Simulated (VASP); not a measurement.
# SrO (P-6m2) in VASP: elastic constants with PBEsol

Aim: the elastic constants of SrO with PBEsol.

All numbers are computed with VASP 6.6.1; they aren't measurements. Logs are shortened: lines on timing, memory, paths and dates and some standing lists are left out, and cuts for length are marked.

### 1 The cell of the first run

The structure is hexagonal, space group P-6m2 (No. 187). The conventional cell has a = 3.478 Å, b = 3.478 Å, c = 3.158 Å, α = 90.00°, β = 90.00°, γ = 120.00°. Sr (site symmetry -6m2) has 6 O at 2.55 Å and 8 Sr at 3.16 to 3.48 Å within 3.5 Å. Within 3.5 Å of O (site symmetry -6m2) lie 6 Sr at 2.55 Å and 8 O at 3.16 to 3.48 Å.

### 2 Elastic constants, PBEsol

INCAR

```
PREC     = Accurate       # precision mode
ENCUT    = 600            # plane-wave cutoff, eV
EDIFF    = 1E-8           # SCF threshold, eV
ISMEAR   = 0              # smearing method
SIGMA    = 0.05           # smearing width, eV
LREAL    = F              # projectors in reciprocal space
LASPH    = T              # aspherical terms in the spheres
NELM     = 80             # most SCF steps
ALGO     = Normal         # electronic algorithm
ISIF     = 3              # what is computed and relaxed
LWAVE    = F              # write WAVECAR
LCHARG   = T              # write CHGCAR
GGA      = PS             # functional
IBRION   = 6              # ionic algorithm
NFREE    = 2            
POTIM    = 0.015          # step
NSW      = 1              # ionic steps
```

KPOINTS

```
regular mesh
0
Gamma
  10 10 10
```

POSCAR

```
SrO
1.0
    3.4780374693      0.0000000000      0.0000000000
   -1.7390187346      3.0120688037      0.0000000000
    0.0000000000      0.0000000000      3.1580101075
Sr O
1 1
Direct
    0.0000000000      0.0000000000      0.0000000000
    0.6666666667      0.3333333333      0.5000000000
```

Potentials or basis: VASP PAW PBE potentials, release 64 (Sr_sv, O).

Started as:

```
$ cat potpaw_PBE.64/Sr_sv/POTCAR potpaw_PBE.64/O/POTCAR > POTCAR
$ mpirun -np 1 vasp_std > vasp.out
```

OUTCAR:

```text
PREC = Accurate
   ENCUT = 600
   EDIFF = 1E-8
   ISMEAR = 0
   LREAL = F
   LASPH = T
   NELM = 80
   ISIF = 3
   GGA = PS
   IBRION = 6
   NFREE = 2
   POTIM = 0.015
   NSW = 1

 ion  position               nearest neighbor table
   1  0.000  0.000  0.000-   2 2.55   2 2.55   2 2.55   2 2.55   2 2.55   2 2.55
   2  0.667  0.333  0.500-   1 2.55   1 2.55   1 2.55   1 2.55   1 2.55   1 2.55

  LATTYP: Found a hexagonal cell.
 ALAT       =     3.4780374693
 C/A-ratio  =     0.9079862237

  Lattice vectors:

 A1 = (   3.4780374693,   0.0000000000,   0.0000000000)
 A2 = (  -1.7390187346,   3.0120688037,   0.0000000000)
 A3 = (   0.0000000000,   0.0000000000,   3.1580101075)

Analysis of symmetry for initial positions (statically):
=====================================================================
 Subroutine PRICEL returns:
 Original cell was already a primitive cell.

 Routine SETGRP: Setting up the symmetry group for a
 hexagonal supercell.

 Subroutine GETGRP returns: Found 12 space group operations
 (whereof 12 operations were pure point group operations)
 out of a pool of 24 trial point group operations.

The static configuration has the point symmetry D_3h.

Analysis of symmetry for dynamics (positions and initial velocities):
=====================================================================
 Subroutine PRICEL returns:
 Original cell was already a primitive cell.

 Routine SETGRP: Setting up the symmetry group for a
 hexagonal supercell.

 Subroutine GETGRP returns: Found 12 space group operations
 (whereof 12 operations were pure point group operations)
 out of a pool of 24 trial point group operations.

The dynamic configuration has the point symmetry D_3h.

 Subroutine INISYM returns: Found 12 space group operations
 (whereof 12 operations are pure point group operations),
 and found     1 'primitive' translations

[... 356 lines left out ...]
     12       9.9396      0.00000
[... 331 lines left out ...]
 k-point    24 :       0.4000    0.1000    0.1000
  band No.  band energies     occupation
      1     -30.6902      2.00000
      2     -14.8238      2.00000
      3     -12.8393      2.00000
      4     -12.2291      2.00000
      5     -11.3744      2.00000
      6       0.0296      2.00000
      7       1.3597      2.00000
      8       1.5166      2.00000
      9       6.0019      0.00000
     10       8.9719      0.00000
     11      10.3063      0.00000
     12      11.4365      0.00000

 [... further k-points ...]
[... 5 lines left out ...]
  --------------------------------------------------------------------------------------
  -------------------------------------------------------------------------------------
  Total        0.1234509      0.1234509      0.1535395      0.0000000      0.0000000      0.0000000
  in kB        5.9784980      5.9784980      7.4356343      0.0000000      0.0000000      0.0000000
  external PRESSURE =       6.4642101 kB  Pullay stress =       0.0000000 kB
[... 17 lines left out ...]
  FREE ENERGIE OF THE ION-ELECTRON SYSTEM (eV)
  ---------------------------------------------------
  free  energy   TOTEN  =       -12.2448353998 eV

  energy  without entropy=      -12.2448353998  energy(sigma->0) =      -12.24483540

 INTERNAL STRAIN TENSORS FROM STRAINED CELLS
 ============================================

 INTERNAL STRAIN TENSOR FOR ION    1 for displacements in x,y,z  (eV/Angst):
          X           Y           Z          XY          YZ          ZX
  --------------------------------------------------------------------------------
  x     0.00000    -0.00000    -0.00000     1.32133    -0.00000    -0.00000
  y     1.32595    -1.32755    -0.00000    -0.00012    -0.00010    -0.00011
  z     0.00000     0.00000     0.00000     0.00000     0.00061     0.00000

 INTERNAL STRAIN TENSORS FROM DISPLACED ATOMS
 ============================================

 INTERNAL STRAIN TENSOR FOR ION    1 for displacements in x,y,z  (eV/Angst):
          X           Y           Z          XY          YZ          ZX
  --------------------------------------------------------------------------------
  x     0.00000    -0.00000     0.00000     1.31764     0.00000     0.00000
  y     1.31764    -1.31764     0.00000    -0.00000     0.00000     0.00000
  z     0.00000     0.00000     0.00000     0.00000     0.00000     0.00000

 INTERNAL STRAIN TENSOR FOR ION    2 for displacements in x,y,z  (eV/Angst):
          X           Y           Z          XY          YZ          ZX
  --------------------------------------------------------------------------------
  x    -0.00000     0.00000    -0.00000    -1.32513     0.00000     0.00000
  y    -1.32513     1.32513     0.00000     0.00000     0.00000     0.00000
  z     0.00000     0.00000     0.00000     0.00000    -0.00000     0.00000

 Eigenvectors and eigenvalues of the dynamical matrix
 ----------------------------------------------------

   1 f  =    7.673681 THz    48.215159 2PiTHz  255.966442 cm-1    31.735780 meV
             X         Y         Z           dx          dy          dz
      0.000000  0.000000  0.000000     0.339062    0.198942    0.000000
      1.739019  1.004023  1.579005    -0.793056   -0.465319   -0.000000
[... 21 lines left out ...]
   6 f/i=    0.003425 THz     0.021519 2PiTHz    0.114240 cm-1     0.014164 meV
             X         Y         Z           dx          dy          dz
      0.000000  0.000000  0.000000     0.000000    0.000000    0.919347
      1.739019  1.004023  1.579005     0.000000    0.000000    0.393447

--------------------------------------------------------------------------------------------------------

 ELASTIC MODULI CONTR FROM IONIC RELAXATION (kBar)
 Direction    XX          YY          ZZ          XY          YZ          ZX
 --------------------------------------------------------------------------------
 XX         -25.9312     25.9312     -0.0000     -0.0000      0.0000      0.0000
 YY          25.9312    -25.9312      0.0000     -0.0000     -0.0000      0.0000
 ZZ          -0.0000     -0.0000     -0.0000     -0.0000      0.0000      0.0000
 XY          -0.0000     -0.0000     -0.0000    -25.9312      0.0000      0.0000
 YZ           0.0000     -0.0000      0.0000      0.0000     -0.0000      0.0000
 ZX           0.0000      0.0000      0.0000      0.0000      0.0000      0.0000
 --------------------------------------------------------------------------------

 TOTAL ELASTIC MODULI (kBar)
 Direction    XX          YY          ZZ          XY          YZ          ZX
 --------------------------------------------------------------------------------
 XX        1612.9675    721.9928    187.1514      0.0000     -0.0000      0.0000
 YY         721.9928   1612.9675    187.1514      0.0000      0.0000      0.0000
 ZZ         187.1514    187.1514   2716.4935      0.0000     -0.0000     -0.0000
 XY           0.0000      0.0000      0.0000    445.4873      0.0000      0.0000
 YZ          -0.0000      0.0000     -0.0000      0.0000    140.8113      0.0000
 ZX           0.0000      0.0000     -0.0000      0.0000      0.0000    140.8113
 --------------------------------------------------------------------------------
```

Wall time 8.9 min (1 thread of Intel Xeon 6975P-C (Granite Rapids), shared host); peak memory 0.4 GiB.

What came out:

- Voigt bulk modulus: 91 GPa
- Highest phonon frequency at Γ, LO-TO splitting left out: 256 cm⁻¹

Phonon frequencies in cm⁻¹ (negative: imaginary):
```csv
q point,frequencies
"(0.000, 0.000, 0.000)",0 0 0 212 256 256
```

Elastic tensor in Voigt notation (GPa, in the Cartesian axes of the cell as first typed):
```
162  73  19   0   0   0
 73 162  19   0   0   0
 19  19 272   0   0   0
  0   0   0  14   0   0
  0   0   0   0  14   0
  0   0   0   0   0  45
```

Clamped-ion elastic tensor (GPa):
```
165  70  19   0   0   0
 70 165  19   0   0   0
 19  19 272   0   0   0
  0   0   0  14   0   0
  0   0   0   0  14   0
  0   0   0   0   0  47
```

Note on the elastic constants: the cell is under a pressure of 0.64 GPa, the mean of the first three numbers on the first "in kB" line of OUTCAR. That line isn't among those quoted here. By the convention of its IBRION = 6 tables, VASP leaves the pressure out of the nine constants of the upper-left block (C11, C12, …, C33). The slopes of stress against strain, which give the moduli and decide stability, include it. So 0.64 GPa was added to those nine, and the others, such as C44, are unchanged. That makes C11 162 GPa in place of 161, and the Voigt bulk modulus 91 GPa in place of 90. The table in the OUTCAR excerpt is as VASP printed it.

Caveat: the PAW data sets were made with another functional, which shifts forces and pressure a little.
